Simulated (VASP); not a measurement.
Here is a VASP 6.6.1 calculation.

File POSCAR:

```
Be
1.0
    0.0000000000      1.5789469876      1.5789469876
    1.5789469876      0.0000000000      1.5789469876
    1.5789469876      1.5789469876      0.0000000000
Be
1
Direct
    0.0000000000      0.0000000000      0.0000000000
```

The input INCAR.step1:

```
ALGO     = Normal         # electronic algorithm
EDIFF    = 1E-4           # SCF threshold, eV
ENCUT    = 520            # plane-wave cutoff, eV
GGA      = PE             # functional
ISMEAR   = -1             # smearing method
LASPH    = T              # aspherical terms in the spheres
LCHARG   = F              # write CHGCAR
LREAL    = F              # projectors in reciprocal space
LWAVE    = T              # write WAVECAR
NBANDS   = 7              # bands
NELM     = 80             # most SCF steps
PREC     = Accurate       # precision mode
SIGMA    = 0.08           # smearing width, eV
```

Contents of INCAR.step2:

```
ALGO     = Normal         # electronic algorithm
EDIFF    = 1E-8           # SCF threshold, eV
ENCUT    = 520            # plane-wave cutoff, eV
ISIF     = 2              # what is computed and relaxed
ISMEAR   = -1             # smearing method
ISTART   = 1            
LASPH    = T              # aspherical terms in the spheres
LCHARG   = F              # write CHGCAR
LEFG     = T            
LMIXTAU  = T            
LREAL    = F              # projectors in reciprocal space
LWAVE    = F              # write WAVECAR
METAGGA  = R2SCAN         # meta-GGA
NBANDS   = 7              # bands
NELM     = 80             # most SCF steps
PREC     = Accurate       # precision mode
SIGMA    = 0.08           # smearing width, eV
```

File KPOINTS:

```
k-points
0
Gamma
  20 20 20
```

Potentials or basis: VASP PAW PBE potentials, release 64 (Be).

Command:

```bash
$ cat potpaw_PBE.64/Be/POTCAR > POTCAR
$ cp INCAR.step1 INCAR
$ mpirun -np 1 vasp_std > vasp.out
$ cp INCAR.step2 INCAR
$ mpirun -np 1 vasp_std > vasp.out
```

Problem. What does it give for the band gap on the k mesh?

Solution. Zero (band 1 reaches 8.75 eV, above the bottom of band 2 at 7.60 eV).

Problem. Estimate the pressure.

Solution. 0.3 GPa.

Caveat: without QUAD_EFG the Cq values of the log hold for a quadrupole moment of 1 mb, not for the nuclei; the PAW data sets were made with another functional, which shifts forces and pressure a little.

Timing: the VASP run behind this needed 58 s of wall time on one MPI rank of Intel Xeon 6975P-C. The host was shared with other jobs.
